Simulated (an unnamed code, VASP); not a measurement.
## One calculation of Be3H2, two programs

```xyz
5
Lattice="2.9042 0.0000 0.0000 -1.4521 2.5151 0.0000 0.0000 0.0000 4.5260" Properties=species:S:1:pos:R:3 pbc="T T T"
Be    0.3630    0.6288    0.0000
Be    2.1781    0.0000    0.0000
Be   -1.0891    1.8863    0.0000
H     0.0000    1.6767    1.1315
H     1.4521    0.8384    3.3945
```

Change from the starting cell: species swapped into the Pr2O3 type (P321, No. 150).

Alike in both runs: task relaxation of cell and atoms; functional PBE; k mesh 6 × 6 × 4; occupations gaussian, width 0.1 eV; no spin polarisation.

```csv
,VASP,unnamed code
version,VASP 6.6.1,unnamed code
potentials or method,"VASP PAW PBE potentials, release 64 (Be, H), cutoff 600 eV","scalar-relativistic, plane waves, PAW"
valence electrons in the cell,8,8
```

|  | VASP | unnamed code | unnamed code less VASP |
| --- | --- | --- | --- |
| gap on the k mesh at the Fermi level, each at its own relaxed structure (eV) | none | none | - |
| relaxed volume (Å³/atom) | 10.01 | 10.54 | +0.526 |
| relaxed length of the cell vector where the two differ most (Å) | 4.257 | 4.468 | +0.2107 |

A gap of «none» marks a metal or a gap that the smearing closes. One of these differences is far larger than is usual between the two programs; its cause wasn't traced.

The k mesh is coarse, so the values compare programs but aren't converged. Noted on VASP's run: the volume moved by over 15 %.

Cost of the runs:

|  | VASP | unnamed code |
| --- | --- | --- |
| wall time | not given | 15 s |
| run on | 1 core | 1 thread |
| processor | Intel Xeon Platinum 8259CL (Skylake/Cascade Lake) | Arm Neoverse V2 |
| launch command | `mpirun -np 1 vasp_std > vasp.out` | `dft run input.yaml --threads 1 --pin off --max-ram 2048MiB --backend cpu --events-out ev --progress --plain --runs-dir out` |

Each time is that of a single run on a shared host, so it is rough. The unnamed code's time covers its whole relaxation, of 12 steps. The unnamed code was a development build.
